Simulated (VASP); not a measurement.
# InP (R3m) in VASP: notebook

InP is run at these levels: PBEsol; tasks: single point.

Everything below comes from runs of VASP 6.6.1. Logs are shortened: lines on timing, memory, paths and dates and some standing lists are left out, and cuts for length are marked.

**1. The cell of the first run**

Symmetry: R3m, No. 160, trigonal system. The conventional cell has a = 4.157 Å, b = 4.157 Å, c = 10.182 Å, α = 90.00°, β = 90.00°, γ = 120.00°. In (site symmetry 3m) has 4 P at 2.54 to 2.56 Å within 3.4 Å. P (site symmetry 3m) has 4 In at 2.54 to 2.56 Å within 3.4 Å.

**2. Single point, PBEsol (atom 1 moved by [0.01, 0.01, 0.01] A)**

Input file INCAR:

```
SYSTEM = InP
PREC = Accurate ; ENCUT = 500
EDIFF = 1E-6 ; ISMEAR = 0
SIGMA = 0.01 ; LREAL = .False.
LASPH = .True. ; NELM = 120
ALGO = Normal ; ISIF = 2
LWAVE = .False. ; LCHARG = .False.
GGA = PS ; NBANDS = 16
GGA_COMPAT = .False.
```

Input file KPOINTS:

```
Automatic mesh
0
Gamma
  6 6 6
  0 0 0
```

Input file POSCAR:

```
InP
1.0
    0.0000000000      2.9392392491      2.9392392491
    2.9392392491      0.0000000000      2.9392392491
    2.9392392491      2.9392392491      0.0000000000
In P
1 1
Direct
    0.0017011205      0.0017011205      0.0017011205
    0.7500000000      0.7500000000      0.7500000000
```

Potentials or basis: VASP PAW PBE potentials, release 64 (In_d, P).

Command:

```console
> cat potpaw_PBE.64/In_d/POTCAR potpaw_PBE.64/P/POTCAR > POTCAR
> mpirun -np 1 vasp_std > vasp.out
```

OUTCAR:

```text
SYSTEM = InP
   PREC = Accurate
   ENCUT = 500
   EDIFF = 1E-6
   ISMEAR = 0
   LREAL = .False.
   LASPH = .True.
   NELM = 120
   ISIF = 2
   GGA = PS

 ion  position               nearest neighbor table
   1  0.002  0.002  0.002-   2 2.54   2 2.54   2 2.54   2 2.56
   2  0.750  0.750  0.750-   1 2.54   1 2.54   1 2.54   1 2.56

  LATTYP: Found a face centered cubic cell.
 ALAT       =     5.8784784982

  Lattice vectors:

 A1 = (   0.0000000000,   2.9392392491,   2.9392392491)
 A2 = (   2.9392392491,   0.0000000000,   2.9392392491)
 A3 = (   2.9392392491,   2.9392392491,   0.0000000000)

Analysis of symmetry for initial positions (statically):
=====================================================================
 Subroutine PRICEL returns:
 Original cell was already a primitive cell.

 Routine SETGRP: Setting up the symmetry group for a
 face centered cubic supercell.

 Subroutine GETGRP returns: Found  6 space group operations
 (whereof  6 operations were pure point group operations)
 out of a pool of 48 trial point group operations.

The static configuration has the point symmetry C_3v.

Analysis of symmetry for dynamics (positions and initial velocities):
=====================================================================
 Subroutine PRICEL returns:
 Original cell was already a primitive cell.

 Routine SETGRP: Setting up the symmetry group for a
 face centered cubic supercell.

 Subroutine GETGRP returns: Found  6 space group operations
 (whereof  6 operations were pure point group operations)
 out of a pool of 48 trial point group operations.

The dynamic configuration has the point symmetry C_3v.

 Subroutine INISYM returns: Found  6 space group operations
 (whereof  6 operations are pure point group operations),
 and found     1 'primitive' translations

----------------------------------------------------------------------------------------

                                     Primitive cell

  volume of cell :      50.7849

  direct lattice vectors                    reciprocal lattice vectors
     0.000000000  2.939239249  2.939239249    -0.170112045  0.170112045  0.170112045
     2.939239249  0.000000000  2.939239249     0.170112045 -0.170112045  0.170112045
     2.939239249  2.939239249  0.000000000     0.170112045  0.170112045 -0.170112045

  length of vectors
     4.156712009  4.156712009  4.156712009     0.294642705  0.294642705  0.294642705

  position of ions in fractional coordinates (direct lattice)
     0.001701121  0.001701121  0.001701121
     0.750000000  0.750000000  0.750000000

  ion indices of the primitive-cell ions
   primitive index   ion index
                 1           1
                 2           2

----------------------------------------------------------------------------------------

 KPOINTS: Automatic mesh

Automatic generation of k-mesh.
 Grid dimensions read from file:
 generate k-points for:    6    6    6

 Generating k-lattice:

  Cartesian coordinates                     Fractional coordinates (reciprocal lattice)
    -0.028352008  0.028352008  0.028352008     0.166666667  0.000000000  0.000000000
     0.028352008 -0.028352008  0.028352008     0.000000000  0.166666667  0.000000000
     0.028352008  0.028352008 -0.028352008     0.000000000  0.000000000  0.166666667

  Length of vectors
     0.049107118  0.049107118  0.049107118

  Shift w.r.t. Gamma in fractional coordinates (k-lattice)
     0.000000000  0.000000000  0.000000000

 Subroutine IBZKPT returns following result:
 ===========================================

 Found     32 irreducible k-points:

 Following reciprocal coordinates:
            Coordinates               Weight
  0.000000  0.000000  0.000000      1.000000
  0.166667  0.000000  0.000000      6.000000
  0.166667  0.166667  0.166667      2.000000
  0.333333  0.000000  0.000000      6.000000
  0.333333  0.333333  0.333333      2.000000
  0.500000  0.000000  0.000000      3.000000
[... 16 lines left out ...]
  0.500000  0.166667  0.500000      6.000000
 -0.333333  0.333333  0.000000      6.000000
 [... further k-points ...]
   k-points           NKPTS =     32   k-points in BZ     NKDIM =     32   number of bands    NBANDS=     16
   number of dos      NEDOS =    301   number of ions     NIONS =      2
   total plane-waves  NPLWV =  27000
   dimension x,y,z NGX =    30 NGY =   30 NGZ =   30
   dimension x,y,z NGXF=    60 NGYF=   60 NGZF=   60
   ions per type =               1   1
   NGX,Y,Z   is equivalent  to a cutoff of  12.00, 12.00, 12.00 a.u.
   NGXF,Y,Z  is equivalent  to a cutoff of  24.00, 24.00, 24.00 a.u.
 SYSTEM =  InP
   PREC   = accura    normal or accurate (medium, high low for compatibility)
   ISTART =      0    job   : 0-new  1-cont  2-samecut
   ICHARG =      2    charge: 1-file 2-atom 10-const
   ISPIN  =      1    spin polarized calculation?
   LNONCOLLINEAR =      F non collinear calculations
   LSORBIT =      F    spin-orbit coupling
   LASPH  =      T    aspherical Exc in radial PAW
   ENCUT  =  500.0 eV  36.75 Ry    6.06 a.u.   7.58  7.58  7.58*2*pi/ulx,y,z
   NELM   =    120;   NELMIN=  2; NELMDL= -5     # of ELM steps
   EDIFF  = 0.1E-05   stopping-criterion for ELM
   LREAL  =      F    real-space projection
   EDIFFG = 0.1E-04   stopping-criterion for IOM
   NSW    =      0    number of steps for IOM
   IBRION =     -1    ionic relax: 0-MD 1-quasi-New 2-CG
   NFREE  =      0    steps in history (QN), initial steepest desc. (CG)
   ISIF   =      2    stress and relaxation
   ISYM   =      2    0-nonsym 1-usesym 2-fastsym
   POTIM  = 0.5000    time-step for ionic-motion
   TEBEG  =    0.0;   TEEND  =   0.0 temperature during run
   PSTRESS=    0.0 pullay stress
   NELECT =      18.0000    total number of electrons
   NUPDOWN=      -1.0000    fix difference up-down
   EMIN   =  10.00;   EMAX   =-10.00  energy-range for DOS
   EFERMI =   0.00;   METHOD = LEGACY
   ISMEAR =     0;   SIGMA  =   0.01  broadening in eV -4-tet -1-fermi 0-gaus
   EFERMI_NEDOS =   21; number of points for ismear=-14 and -15
   IALGO  =     38    algorithm
   IMIX   =      4    mixing-type and parameters
     AMIX     =   0.40;   BMIX     =  1.00
     AMIX_MAG =   1.60;   BMIX_MAG =  1.00
  volume/ion in A,a.u.               =      25.39       171.36
  Fermi-wavevector in a.u.,A,eV,Ry     =   1.158566  2.189372 18.262758  1.342275
  Thomas-Fermi vector in A             =   2.295167
   LORBIT       =      0    0 simple, 1 ext, 2 COOP (PROOUT), +10 PAW based schemes
   GGA     = PS    functional components
   LHFCALC =     F    Hartree Fock is set to
   AEXX    =    0.0000 exact exchange contribution
   IVDW    =     0    specifies the selected vdW correction
   LEPSILON=     F    determine dielectric tensor
   LRPA    =     F    only Hartree local field effects (RPA)
 non-spin polarized calculation
 Gauss-broadening in eV      SIGMA  =   0.01
  energy-cutoff  :      500.00
  volume of cell :       50.78
 maximum number of plane-waves:      1308
   NGX = 15   NGY = 15   NGZ = 15

 number of electron      18.0000002 magnetization

 Free energy of the ion-electron system (eV)
  ---------------------------------------------------
  ext. energy  EPLUGINS =         0.00000000
  ---------------------------------------------------
  free energy    TOTEN  =        -9.14181070 eV

  energy without entropy =       -9.14181070  energy(sigma->0) =       -9.14181070

 E-fermi :   5.1228     XC(G=0):  -9.4374

 val. band max:        5.0378338217   @ k =   0.0000   0.0000   0.0000
 cond. band min:       5.5655639529   @ k =   0.0000   0.0000   0.0000
 fundamental gap:      0.5277301312
 Fermi energy:         5.1227706892

 k-point     1 :       0.0000    0.0000    0.0000
  band No.  band energies     occupation
      1      -9.1408      2.00000
      2      -9.1408      2.00000
      3      -9.1342      2.00000
      4      -8.9887      2.00000
      5      -8.9887      2.00000
      6      -6.4864      2.00000
[... 8 lines left out ...]
     15      14.4125      0.00000
     16      14.4125      0.00000

 k-point     2 :       0.1667    0.0000    0.0000
  band No.  band energies     occupation
      1      -9.1717      2.00000
      2      -9.1282      2.00000
      3      -9.1225      2.00000
      4      -8.9884      2.00000
      5      -8.9883      2.00000
      6      -6.1743      2.00000
[... 8 lines left out ...]
     15      13.5455      0.00000
     16      14.2546      0.00000

 k-point     3 :       0.1667    0.1667    0.1667
  band No.  band energies     occupation
      1      -9.1662      2.00000
      2      -9.1289      2.00000
      3      -9.1289      2.00000
      4      -8.9881      2.00000
      5      -8.9881      2.00000
      6      -6.1757      2.00000
[... 8 lines left out ...]
     15      13.5579      0.00000
     16      14.2516      0.00000

 k-point     4 :       0.3333    0.0000    0.0000
  band No.  band energies     occupation
      1      -9.2296      2.00000
      2      -9.1078      2.00000
      3      -9.1036      2.00000
      4      -8.9824      2.00000
      5      -8.9817      2.00000
      6      -5.3662      2.00000
[... 8 lines left out ...]
     15      13.9996      0.00000
     16      14.0367      0.00000

 k-point     5 :       0.3333    0.3333    0.3333
  band No.  band energies     occupation
      1      -9.2254      2.00000
      2      -9.1100      2.00000
      3      -9.1100      2.00000
      4      -8.9816      2.00000
      5      -8.9816      2.00000
      6      -5.3754      2.00000
[... 8 lines left out ...]
     15      14.0395      0.00000
     16      14.0395      0.00000

 k-point     6 :       0.5000    0.0000    0.0000
  band No.  band energies     occupation
      1      -9.2569      2.00000
      2      -9.1009      2.00000
      3      -9.0974      2.00000
      4      -8.9760      2.00000
      5      -8.9750      2.00000
      6      -4.7599      2.00000
[... 8 lines left out ...]
     15      15.5568      0.00000
     16      15.6172      0.00000

 k-point     7 :       0.5000    0.5000    0.5000
  band No.  band energies     occupation
      1      -9.2531      2.00000
      2      -9.1037      2.00000
      3      -9.1037      2.00000
      4      -8.9751      2.00000
      5      -8.9751      2.00000
      6      -4.7812      2.00000
[... 8 lines left out ...]
     15      15.5847      0.00000
     16      15.5847      0.00000

 k-point     8 :       0.1667    0.1667    0.0000
  band No.  band energies     occupation
      1      -9.1924      2.00000
      2      -9.1160      2.00000
      3      -9.1114      2.00000
      4      -8.9995      2.00000
      5      -8.9801      2.00000
      6      -6.0723      2.00000
[... 8 lines left out ...]
     15      14.6639      0.00000
     16      15.2702      0.00000

 k-point     9 :       0.3333    0.1667    0.0000
  band No.  band energies     occupation
      1      -9.2379      2.00000
      2      -9.0981      2.00000
      3      -9.0888      2.00000
      4      -9.0043      2.00000
      5      -8.9725      2.00000
      6      -5.4222      2.00000
[... 8 lines left out ...]
     15      14.9191      0.00000
     16      15.5826      0.00000
[... 172 lines left out ...]
 k-point    19 :       0.1667    0.1667    0.3333
  band No.  band energies     occupation
      1      -9.2082      2.00000
      2      -9.1141      2.00000
      3      -9.1069      2.00000
      4      -8.9938      2.00000
      5      -8.9812      2.00000
      6      -5.6939      2.00000
[... 8 lines left out ...]
     15      14.3666      0.00000
     16      15.7505      0.00000

 k-point    20 :       0.3333    0.3333    0.0000
  band No.  band energies     occupation
      1      -9.2819      2.00000
      2      -9.0644      2.00000
      3      -9.0599      2.00000
      4      -9.0254      2.00000
      5      -8.9627      2.00000
      6      -4.9903      2.00000
[... 8 lines left out ...]
     15      15.3081      0.00000
     16      18.1322      0.00000

 k-point    21 :       0.5000    0.3333    0.0000
  band No.  band energies     occupation
      1      -9.2983      2.00000
      2      -9.0609      2.00000
      3      -9.0472      2.00000
      4      -9.0238      2.00000
      5      -8.9620      2.00000
      6      -4.3317      2.00000
[... 8 lines left out ...]
     15      15.8308      0.00000
     16      16.9149      0.00000

 k-point    22 :       0.3333    0.3333   -0.1667
  band No.  band energies     occupation
      1      -9.2990      2.00000
      2      -9.0568      2.00000
      3      -9.0513      2.00000
      4      -9.0229      2.00000
      5      -8.9621      2.00000
      6      -4.3313      2.00000
[... 8 lines left out ...]
     15      15.7968      0.00000
     16      16.9169      0.00000

 k-point    23 :       0.5000    0.1667    0.5000
  band No.  band energies     occupation
      1      -9.2981      2.00000
      2      -9.0582      2.00000
      3      -9.0520      2.00000
      4      -9.0231      2.00000
      5      -8.9619      2.00000
      6      -4.3392      2.00000
[... 8 lines left out ...]
     15      15.8271      0.00000
     16      16.9400      0.00000

 k-point    24 :      -0.3333    0.3333    0.0000
  band No.  band energies     occupation
      1      -9.2793      2.00000
      2      -9.0798      2.00000
      3      -9.0580      2.00000
      4      -9.0033      2.00000
      5      -8.9770      2.00000
      6      -4.2520      2.00000
[... 8 lines left out ...]
     15      14.1470      0.00000
     16      17.9940      0.00000

 [... further k-points ...]

------------------------ aborting loop because EDIFF is reached ----------------------------------------

  FORCE on cell =-STRESS in cart. coord.  units (eV):
  Direction    XX          YY          ZZ          XY          YZ          ZX
  --------------------------------------------------------------------------------------
  -------------------------------------------------------------------------------------
  Total       -0.0058311     -0.0058311     -0.0058311     -0.0755361     -0.0755361     -0.0755361
  in kB       -0.1839609     -0.1839609     -0.1839609     -2.3830332     -2.3830332     -2.3830332
  external PRESSURE =      -0.1839609 kB  Pullay stress =       0.0000000 kB

 VOLUME and BASIS-vectors are now :
 -----------------------------------------------------------------------------
  energy-cutoff  :      500.00
  volume of cell :       50.78
      direct lattice vectors                 reciprocal lattice vectors
     0.000000000  2.939239249  2.939239249    -0.170112045  0.170112045  0.170112045
     2.939239249  0.000000000  2.939239249     0.170112045 -0.170112045  0.170112045
     2.939239249  2.939239249  0.000000000     0.170112045  0.170112045 -0.170112045

 POSITION                                       TOTAL-FORCE (eV/Angst)
 -----------------------------------------------------------------------------------
      0.01000      0.01000      0.01000        -0.075940     -0.075940     -0.075940
      4.40886      4.40886      4.40886         0.075940      0.075940      0.075940
 -----------------------------------------------------------------------------------
    total drift:                               -0.000015     -0.000015     -0.000015

  FREE ENERGIE OF THE ION-ELECTRON SYSTEM (eV)
  ---------------------------------------------------
  free  energy   TOTEN  =        -9.1418107028 eV

  energy  without entropy=       -9.1418107028  energy(sigma->0) =       -9.14181070
```

Wall time 9.6 s (1 thread of Intel Xeon 6975P-C (Granite Rapids), shared host); peak memory 0.17 GiB.

What came out:

```yaml
Free_energy: -9.1418 eV
Pressure: 0.0 GPa
Largest_force: 0.132 eV/Å
Band_gap_on_the_k_mesh: 0.53 eV
```

Forces in eV/Å, atoms in the order of the input:
```
In  -0.076 -0.076 -0.076
P    0.076  0.076  0.076
```

Stress tensor (GPa, compression positive):
```
-0.02 -0.24 -0.24
-0.24 -0.02 -0.24
-0.24 -0.24 -0.02
```

Caveat: the cell differs from its parent crystal (atom 1 moved by [0.01, 0.01, 0.01] A); the PAW data sets were made with another functional, which shifts forces and pressure a little; spin-orbit coupling is left out, which moves the levels of the heavy elements.

**3. Single point, PBEsol (atom 1 moved by [-0.01, -0.01, -0.01] A)**

Input file INCAR:

```
SYSTEM = InP
ALGO = Normal
EDIFF = 1E-6
ENCUT = 500
GGA = PS
GGA_COMPAT = .FALSE.
ISIF = 2
ISMEAR = 0
LASPH = .TRUE.
LCHARG = .FALSE.
LREAL = .FALSE.
LWAVE = .FALSE.
NBANDS = 16
NELM = 120
PREC = Accurate
SIGMA = 0.01
```

Input file KPOINTS:

```
k-points
0
G
  6 6 6
  0 0 0
```

Changes to POSCAR since step 2:

```diff
@@ -8,3 +8,3 @@
 Direct
-    0.0017011205      0.0017011205      0.0017011205
+   -0.0017011205     -0.0017011205     -0.0017011205
     0.7500000000      0.7500000000      0.7500000000
```

Potentials or basis: VASP PAW PBE potentials, release 64 (In_d, P).

Command:

```console
> cat potpaw_PBE.64/In_d/POTCAR potpaw_PBE.64/P/POTCAR > POTCAR
> mpirun -np 1 vasp_std > vasp.out
```

Wall time 9.8 s (1 thread of Intel Xeon 6975P-C (Granite Rapids), shared host); peak memory 0.18 GiB.

It converged, with:

- Free energy: -9.1418 eV
- Pressure: 0.0 GPa
- Largest force: 0.140 eV/Å
- Band gap on the k mesh: 0.55 eV

Forces in eV/Å, atoms in the order of the input:
```
In   0.081  0.081  0.081
P   -0.081 -0.081 -0.081
```

Stress tensor (GPa, compression positive):
```
-0.02  0.25  0.25
 0.25 -0.02  0.25
 0.25  0.25 -0.02
```

Levels at points of the mesh, in eV from the valence-band top:
| k point | band 5 | band 6 | band 7 | band 8 | band 9 | band 10 | band 11 | band 12 | band 13 | band 14 |
| --- | --- | --- | --- | --- | --- | --- | --- | --- | --- | --- |
| (0.00, 0.00, 0.00) | -14.01 | -11.51 | -0.06 | 0.00 | 0.00 | 0.55 | 3.98 | 3.98 | 4.02 | 8.29 |
| (0.50, 0.00, 0.00) | -13.99 | -9.79 | -5.76 | -1.03 | -0.96 | 1.35 | 4.65 | 4.76 | 6.90 | 9.26 |
| (0.50, 0.50, 0.50) | -14.00 | -9.77 | -5.83 | -0.99 | -0.99 | 1.39 | 4.73 | 4.73 | 6.92 | 9.23 |
| (0.50, 0.50, 0.00) | -13.97 | -9.13 | -5.80 | -2.35 | -2.33 | 1.62 | 2.14 | 9.02 | 9.43 | 9.46 |

Caveat: the cell differs from its parent crystal (atom 1 moved by [-0.01, -0.01, -0.01] A); the PAW data sets were made with another functional, which shifts forces and pressure a little; spin-orbit coupling is left out, which moves the levels of the heavy elements.
